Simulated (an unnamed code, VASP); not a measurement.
# MoS2 in VASP and in the unnamed code

```
Mo S
1.0
     3.14000    0.00000    0.00000
    -1.57000    2.71932    0.00000
     0.00000    0.00000   12.78060
Mo S
2 4
Direct
  0.33333 0.66667 0.25000
  0.66667 0.33333 0.75000
  0.33333 0.66667 0.62681
  0.66667 0.33333 0.12681
  0.33333 0.66667 0.87319
  0.66667 0.33333 0.37319
```

Change from the starting cell: z stretched by +2 %, ions relaxed.

Alike in both runs: functional PBE; k mesh 16 × 16 × 4; occupations fermi-dirac, width 0.02 eV; collinear spin.

The unnamed code relaxed the structure, and its values are those at the end. VASP's run is a single point on that final structure, the one shown.

|  | VASP | unnamed code |
| --- | --- | --- |
| version | VASP 6.6.1 | unnamed code |
| potentials or method | VASP PAW PBE potentials, release 64 (Mo_sv, S) | plane-wave PAW, scalar-relativistic |
| plane-wave cutoff (eV) | 500 | 420 |
| valence electrons in the cell | 52 | 52 |

|  | VASP | unnamed code | unnamed code less VASP |
| --- | --- | --- | --- |
| gap on the k mesh at the Fermi level (eV) | 1.12 | 1.10 | -0.013 |
| pressure (GPa) | 3.2 | 3.4 | +0.13 |
| rms of the force components (eV/Å) | 0.005 | 0.001 | -0.0038 |
| net moment per atom (μB) | 0.00 | 0.00 | 0.000 |

The functional is the same, so the differences come from potentials, cutoffs and numerics. The unnamed code's warnings: seeded moment not kept, stress scf threshold loose.

Run times:

|  | VASP | unnamed code |
| --- | --- | --- |
| wall time | not given | 39 s |
| run on | 1 core | 1 thread |
| processor | Intel Xeon 6975P-C (Granite Rapids) | AMD EPYC 9R45 (Zen 5) |
| launch command | `mpirun -np 1 vasp_std > vasp.out` | `dft run input.yaml --threads 1 --pin off --max-ram 3072MiB --backend cpu --events-out ev --progress --plain --runs-dir out` |

Each run was timed once on a shared host, so it is rough. The unnamed code's time covers its whole relaxation, of 4 steps. The unnamed code was a development build. These times show the scale of the cost.
